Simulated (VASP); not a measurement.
# Na (P6_3/mmc) in VASP: further runs

Runs on Na. Level: LDA. Tasks: relaxation of cell and atoms.

Program: VASP 6.6.1. These are calculated values, not measurements. Logs are shortened: lines on timing, memory, paths and dates and some standing lists are left out, and cuts for length are marked.

## (1) The cell of the first run

Symmetry: P6_3/mmc, No. 194, hexagonal system. The conventional cell has a = 3.660 Å, b = 3.660 Å, c = 5.746 Å, α = 90.00°, β = 90.00°, γ = 120.00°. Within 4.7 Å of Na (site symmetry -6m2) lie 12 Na at 3.57 to 3.66 Å.

This isn't the form of Na at room conditions, which is bcc.

## (2) Relaxation of cell and atoms, LDA

Input file INCAR:

```
SYSTEM = Na
  PREC = Accurate
  ENCUT = 500
  EDIFF = 1E-7
  ISMEAR = 1
  SIGMA = 0.1
  LREAL = .False.
  LASPH = .True.
  NELM = 120
  ALGO = Normal
  ISIF = 3
  LWAVE = .False.
  LCHARG = .False.
  GGA = CA
  IBRION = 2
  NSW = 80
  EDIFFG = -0.03
  GGA_COMPAT = .False.
  NELMIN = 4
```

Input file KPOINTS:

```
regular mesh
0
Gamma
  7 7 4
  0 0 0
```

Input file POSCAR:

```
Na
1.0
    3.6602509492      0.0000000000      0.0000000000
   -1.8301254746      3.1698703062      0.0000000000
    0.0000000000      0.0000000000      5.7456104300
Na
2
Direct
    0.3333333333      0.6666666667      0.2500000000
    0.6666666667      0.3333333333      0.7500000000
```

Potentials or basis: VASP PAW LDA potentials, release 64 (Na_pv).

On the command line:

```
$ cat potpaw_LDA.64/Na_pv/POTCAR > POTCAR
$ mpirun -np 1 vasp_std > vasp.out
```

OUTCAR:

```text
SYSTEM = Na
   PREC = Accurate
   ENCUT = 500
   EDIFF = 1E-7
   ISMEAR = 1
   LREAL = .False.
   LASPH = .True.
   NELM = 120
   ISIF = 3
   GGA = CA
   IBRION = 2
   NSW = 80
   EDIFFG = -0.03
   NELMIN = 4

 ion  position               nearest neighbor table
   1  0.333  0.667  0.250-
   2  0.667  0.333  0.750-

  LATTYP: Found a hexagonal cell.
 ALAT       =     3.6602509492
 C/A-ratio  =     1.5697312861

  Lattice vectors:

 A1 = (   3.6602509492,   0.0000000000,   0.0000000000)
 A2 = (  -1.8301254746,   3.1698703062,   0.0000000000)
 A3 = (   0.0000000000,   0.0000000000,   5.7456104300)

Analysis of symmetry for initial positions (statically):
=====================================================================
 Subroutine PRICEL returns:
 Original cell was already a primitive cell.

 Routine SETGRP: Setting up the symmetry group for a
 hexagonal supercell.

 Subroutine GETGRP returns: Found 24 space group operations
 (whereof 12 operations were pure point group operations)
 out of a pool of 24 trial point group operations.

The static configuration has the point symmetry D_3d.
 The point group associated with its full space group is D_6h.

Analysis of symmetry for dynamics (positions and initial velocities):
=====================================================================
 Subroutine PRICEL returns:
 Original cell was already a primitive cell.

 Routine SETGRP: Setting up the symmetry group for a
 hexagonal supercell.

 Subroutine GETGRP returns: Found 24 space group operations
 (whereof 12 operations were pure point group operations)
 out of a pool of 24 trial point group operations.

The dynamic configuration has the point symmetry D_3d.
 The point group associated with its full space group is D_6h.

 Subroutine INISYM returns: Found 24 space group operations
 (whereof 12 operations are pure point group operations),
 and found     1 'primitive' translations

----------------------------------------------------------------------------------------

                                     Primitive cell

  volume of cell :      66.6636

  direct lattice vectors                    reciprocal lattice vectors
     3.660250949  0.000000000  0.000000000     0.273205311  0.157735160  0.000000000
[... 75 lines left out ...]
 SYSTEM =  Na
   PREC   = accura    normal or accurate (medium, high low for compatibility)
   ISTART =      0    job   : 0-new  1-cont  2-samecut
   ICHARG =      2    charge: 1-file 2-atom 10-const
   ISPIN  =      1    spin polarized calculation?
   LNONCOLLINEAR =      F non collinear calculations
   LSORBIT =      F    spin-orbit coupling
   LASPH  =      T    aspherical Exc in radial PAW
   ENCUT  =  500.0 eV  36.75 Ry    6.06 a.u.   6.67  6.67 10.48*2*pi/ulx,y,z
   NELM   =    120;   NELMIN=  4; NELMDL= -5     # of ELM steps
   EDIFF  = 0.1E-06   stopping-criterion for ELM
   LREAL  =      F    real-space projection
   EDIFFG = -.3E-01   stopping-criterion for IOM
   NSW    =     80    number of steps for IOM
   IBRION =      2    ionic relax: 0-MD 1-quasi-New 2-CG
   NFREE  =      1    steps in history (QN), initial steepest desc. (CG)
   ISIF   =      3    stress and relaxation
   ISYM   =      2    0-nonsym 1-usesym 2-fastsym
   POTIM  = 0.5000    time-step for ionic-motion
   TEBEG  =    0.0;   TEEND  =   0.0 temperature during run
   PSTRESS=    0.0 pullay stress
   NELECT =      14.0000    total number of electrons
   NUPDOWN=      -1.0000    fix difference up-down
   EMIN   =  10.00;   EMAX   =-10.00  energy-range for DOS
   EFERMI =   0.00;   METHOD = LEGACY
   ISMEAR =     1;   SIGMA  =   0.10  broadening in eV -4-tet -1-fermi 0-gaus
   EFERMI_NEDOS =   21; number of points for ismear=-14 and -15
   IALGO  =     38    algorithm
   IMIX   =      4    mixing-type and parameters
     AMIX     =   0.40;   BMIX     =  1.00
     AMIX_MAG =   1.60;   BMIX_MAG =  1.00
  volume/ion in A,a.u.               =      33.33       224.93
  Fermi-wavevector in a.u.,A,eV,Ry     =   0.973094  1.838880 12.883511  0.946911
  Thomas-Fermi vector in A             =   2.103445
   LORBIT       =      0    0 simple, 1 ext, 2 COOP (PROOUT), +10 PAW based schemes
   GGA     = CA    functional components
   LHFCALC =     F    Hartree Fock is set to
   AEXX    =    0.0000 exact exchange contribution
   IVDW    =     0    specifies the selected vdW correction
   LEPSILON=     F    determine dielectric tensor
   LRPA    =     F    only Hartree local field effects (RPA)
 conjugate gradient relaxation of ions
 non-spin polarized calculation
 Methfessel and Paxton  Order N= 1 SIGMA  =   0.10
  energy-cutoff  :      500.00
  volume of cell :       66.66
 maximum number of plane-waves:      1719
 NGX is ok and might be reduce to    28

--------------------------------------- Ionic step        1  -------------------------------------------

 number of electron      14.0000006 magnetization

 Free energy of the ion-electron system (eV)
  ---------------------------------------------------
  ext. energy  EPLUGINS =         0.00000000
  ---------------------------------------------------
  free energy    TOTEN  =        -2.91225415 eV

  energy without entropy =       -2.91156668  energy(sigma->0) =       -2.91202500

------------------------ aborting loop because EDIFF is reached ----------------------------------------

  FORCE on cell =-STRESS in cart. coord.  units (eV):
  Direction    XX          YY          ZZ          XY          YZ          ZX
  --------------------------------------------------------------------------------------
  -------------------------------------------------------------------------------------
  Total       -0.2034656     -0.2034656      0.3831228      0.0000000     -0.0000000      0.0000000
  in kB       -4.8900478     -4.8900478      9.2078875      0.0000000     -0.0000000      0.0000000
  external PRESSURE =      -0.1907360 kB  Pullay stress =       0.0000000 kB
[... 59 lines left out ...]
--------------------------------------- Ionic step        3  -------------------------------------------

 number of electron      14.0000001 magnetization

 Free energy of the ion-electron system (eV)
  ---------------------------------------------------
  ext. energy  EPLUGINS =         0.00000000
  ---------------------------------------------------
  free energy    TOTEN  =        -2.92166077 eV

  energy without entropy =       -2.92126516  energy(sigma->0) =       -2.92152890

 E-fermi :   0.3424     XC(G=0):  -7.0417

 val. band max:        0.3134661288   @ k =   0.1429   0.1429   0.2500
 cond. band min:       0.6185147544   @ k =   0.2857   0.0000   0.2500
 fundamental gap:      0.3050486255
 Fermi energy:         0.3423605785

 k-point     1 :       0.0000    0.0000    0.0000
  band No.  band energies     occupation
      1     -24.4263      2.00000
      2     -24.3823      2.00000
      3     -24.3823      2.00000
      4     -24.3756      2.00000
      5     -24.3756      2.00000
      6     -24.3752      2.00000
      7      -3.0398      2.00000
      8       1.0090     -0.00000
      9       1.4244     -0.00000
     10      11.1627      0.00000
     11      11.1627      0.00000
[... 349 lines left out ...]
  FREE ENERGIE OF THE ION-ELECTRON SYSTEM (eV)
  ---------------------------------------------------
  free  energy   TOTEN  =        -2.9216607738 eV

  energy  without entropy=       -2.9212651608  energy(sigma->0) =       -2.92152890

 reached required accuracy - stopping structural energy minimisation
```

CONTCAR:

```text
Na
   1.00000000000000
     3.5925975551975879    0.0000000000000000    0.0000000000000000
    -1.7962987775987940    3.1112807483435203   -0.0000000000000000
     0.0000000000000000   -0.0000000000000000    5.9455790298461730
  Na
     2
Direct
     0.3333333332999970    0.6666666667000030    0.2500000000000000
     0.6666666667000030    0.3333333332999970    0.7500000000000000

  0.00000000E+00  0.00000000E+00  0.00000000E+00
  0.00000000E+00  0.00000000E+00  0.00000000E+00
```

It took 15 s on 1 thread of Intel Xeon 8481C, shared host; peak memory 0.15 GiB.

Results:

```yaml
Free_energy: -2.9217 eV
Relaxed_volume: 33.23 Å³/atom
Relaxed_cell: a = 3.593 Å, b = 3.593 Å, c = 5.946 Å, α = 90.00°, β = 90.00°, γ = 120.00°
Space_group_after_relaxing_to_0.1_Å: P6_3/mmc (No. 194)
Energy_gained_by_relaxing: 4.7 meV/atom
Ionic_steps: 3
Pressure_after_relaxing: 0.0 GPa
Band_gap_on_the_k_mesh: zero (bands 7 and 8 overlap by 3.78 eV)
```

The path:
```tsv
step	energy change (eV)	largest force (eV/Å)	pressure (GPa)	volume (Å³)
1	0.0000	0.0000	-0.02	66.66
2	-0.0047	0.0000	-0.03	66.62
3	-0.0094	0.0000	-0.02	66.46
```

Final structure:
```xyz
2
Lattice="3.5926 0.0000 0.0000 -1.7963 3.1113 0.0000 0.0000 0.0000 5.9456" Properties=species:S:1:pos:R:3 pbc="T T T"
Na    0.0000    2.0742    1.4864
Na    1.7963    1.0371    4.4592
```

## (3) Relaxation of cell and atoms, LDA

This run uses another cell than the first one, of 39.11 Å³/atom.

Input file INCAR:

```
PREC = Accurate ; ENCUT = 500
EDIFF = 1E-7 ; ISMEAR = 1
SIGMA = 0.1 ; LREAL = False
LASPH = True ; NELM = 120
ALGO = Normal ; ISIF = 3
LWAVE = False ; LCHARG = False
GGA = CA ; IBRION = 2
NSW = 80 ; EDIFFG = -0.03
GGA_COMPAT = False ; NELMIN = 4
```

Input file KPOINTS:

```
regular mesh
0
Gamma
  6 6 4
```

Input file POSCAR:

```
Na
1.0
    3.8100000000      0.0000000000      0.0000000000
   -1.9050000000      3.2995567884      0.0000000000
    0.0000000000      0.0000000000      6.2217300000
Na
2
Direct
    0.3333333333      0.6666666667      0.2500000000
    0.6666666667      0.3333333333      0.7500000000
```

Potentials or basis: VASP PAW LDA potentials, release 64 (Na_pv).

On the command line:

```
$ cat potpaw_LDA.64/Na_pv/POTCAR > POTCAR
$ mpirun -np 1 vasp_std > vasp.out
```

OUTCAR:

```text
PREC = Accurate
   ENCUT = 500
   EDIFF = 1E-7
   ISMEAR = 1
   LREAL = False
   LASPH = True
   NELM = 120
   ISIF = 3
   GGA = CA
   IBRION = 2
   NSW = 80
   EDIFFG = -0.03
   NELMIN = 4

 ion  position               nearest neighbor table
   1  0.333  0.667  0.250-
   2  0.667  0.333  0.750-

  LATTYP: Found a hexagonal cell.
 ALAT       =     3.8100000000
 C/A-ratio  =     1.6330000000

  Lattice vectors:

 A1 = (   3.8100000000,   0.0000000000,   0.0000000000)
 A2 = (  -1.9050000000,   3.2995567884,   0.0000000000)
 A3 = (   0.0000000000,   0.0000000000,   6.2217300000)

Analysis of symmetry for initial positions (statically):
=====================================================================
 Subroutine PRICEL returns:
 Original cell was already a primitive cell.

 Routine SETGRP: Setting up the symmetry group for a
 hexagonal supercell.

 Subroutine GETGRP returns: Found 24 space group operations
 (whereof 12 operations were pure point group operations)
 out of a pool of 24 trial point group operations.

The static configuration has the point symmetry D_3d.
 The point group associated with its full space group is D_6h.

Analysis of symmetry for dynamics (positions and initial velocities):
=====================================================================
 Subroutine PRICEL returns:
 Original cell was already a primitive cell.
[... 163 lines left out ...]
  Total       -0.4239898     -0.4239898     -0.7794341      0.0000000      0.0000000      0.0000000
  in kB       -8.6850893     -8.6850893    -15.9660787      0.0000000      0.0000000      0.0000000
  external PRESSURE =     -11.1120858 kB  Pullay stress =       0.0000000 kB
[... 23 lines left out ...]
--------------------------------------- Ionic step        2  -------------------------------------------

 number of electron      14.0000006 magnetization

 E-fermi :  -0.0531     XC(G=0):  -6.6883

 val. band max:       -0.1226409498   @ k =   0.3333   0.1667   0.2500
 cond. band min:       0.3154652725   @ k =   0.1667   0.1667   0.2500
 fundamental gap:      0.4381062223
 Fermi energy:        -0.0530844926

 k-point     1 :       0.0000    0.0000    0.0000
  band No.  band energies     occupation
      1     -24.8640      2.00000
      2     -24.8335      2.00000
      3     -24.8335      2.00000
      4     -24.8293      2.00000
      5     -24.8285      2.00000
      6     -24.8285      2.00000
      7      -3.1325      2.00000
      8       0.7395     -0.00000
      9       1.0743     -0.00000
     10       9.9222      0.00000
     11       9.9222      0.00000
[... 349 lines left out ...]
--------------------------------------- Ionic step        4  -------------------------------------------

 number of electron      13.9999999 magnetization

 Free energy of the ion-electron system (eV)
  ---------------------------------------------------
  ext. energy  EPLUGINS =         0.00000000
  ---------------------------------------------------
  free energy    TOTEN  =        -2.92116223 eV

  energy without entropy =       -2.92107523  energy(sigma->0) =       -2.92113323

 E-fermi :   0.2597     XC(G=0):  -7.0531

 val. band max:        0.1901352722   @ k =   0.3333   0.1667   0.2500
 cond. band min:       0.6685317940   @ k =   0.5000   0.0000   0.0000
 fundamental gap:      0.4783965218
 Fermi energy:         0.2596739632

 k-point     1 :       0.0000    0.0000    0.0000
  band No.  band energies     occupation
      1     -24.4205      2.00000
      2     -24.3704      2.00000
      3     -24.3704      2.00000
      4     -24.3619      2.00000
      5     -24.3614      2.00000
      6     -24.3614      2.00000
      7      -3.0363      2.00000
      8       1.2739     -0.00000
      9       1.7667     -0.00000
     10      10.7587      0.00000
     11      10.7587      0.00000
[... 307 lines left out ...]
  FREE ENERGIE OF THE ION-ELECTRON SYSTEM (eV)
  ---------------------------------------------------
  free  energy   TOTEN  =        -2.9211622271 eV

  energy  without entropy=       -2.9210752347  energy(sigma->0) =       -2.92113323

 reached required accuracy - stopping structural energy minimisation
```

CONTCAR:

```text
Na
   1.00000000000000
     3.6493645376317687    0.0000000000000000    0.0000000000000000
    -1.8246822688158844    3.1604423972428193   -0.0000000000000000
     0.0000000000000000    0.0000000000000000    5.7395029285137644
  Na
     2
Direct
     0.3333333332999970    0.6666666667000030    0.2500000000000000
     0.6666666667000030    0.3333333332999970    0.7500000000000000

  0.00000000E+00  0.00000000E+00  0.00000000E+00
  0.00000000E+00  0.00000000E+00  0.00000000E+00
```

It took 28 s on 1 thread of Intel Xeon 8481C, shared host; peak memory 0.16 GiB.

Results:

| Property | Result |
| --- | --- |
| Free energy | -2.9212 eV |
| Relaxed volume | 33.10 Å³/atom |
| Relaxed cell | a = 3.649 Å, b = 3.649 Å, c = 5.740 Å, α = 90.00°, β = 90.00°, γ = 120.00° |
| Space group after relaxing (to 0.1 Å) | P6_3/mmc (No. 194) |
| Energy gained by relaxing | 25.0 meV/atom |
| Ionic steps | 4 |
| Pressure after relaxing | 0.0 GPa |
| Band gap on the k mesh | zero (bands 7 and 8 overlap by 4.50 eV) |

The path:
| step | energy change (eV) | largest force (eV/Å) | pressure (GPa) | volume (Å³) |
| --- | --- | --- | --- | --- |
| 1 | 0.0000 | 0.0000 | -1.11 | 78.22 |
| 2 | -0.0210 | 0.0000 | -0.91 | 75.18 |
| 3 | -0.0490 | 0.0000 | -0.21 | 68.05 |
| 4 | -0.0499 | 0.0000 | 0.05 | 66.20 |

Final structure:
```
Na
1.0
     3.64936    0.00000    0.00000
    -1.82468    3.16044    0.00000
     0.00000    0.00000    5.73950
Na
2
Direct
  0.33333 0.66667 0.25000
  0.66667 0.33333 0.75000
```

Levels at points of the mesh, in eV from the Fermi level:
| k point | band 4 | band 5 | band 6 | band 7 | band 8 | band 9 | band 10 | band 11 |
| --- | --- | --- | --- | --- | --- | --- | --- | --- |
| (0.00, 0.00, 0.00) | -24.62 | -24.62 | -24.62 | -3.30 | 1.01 | 1.51 | 10.50 | 10.50 |
| (0.50, 0.00, 0.00) | -24.64 | -24.64 | -24.63 | 0.41 | 0.52 | 4.40 | 4.45 | 5.08 |
| (0.00, 0.00, 0.50) | -24.63 | -24.63 | -24.63 | -2.12 | -2.12 | 6.57 | 6.57 | 11.13 |
| (0.50, 0.00, 0.50) | -24.64 | -24.63 | -24.63 | 1.33 | 1.33 | 1.84 | 1.84 | 8.37 |

Caveat: the volume moved by over 15 % at a fixed basis, so the end points are rough.

The gap in the log of VASP goes by the Fermi energy; the results here count the filled bands.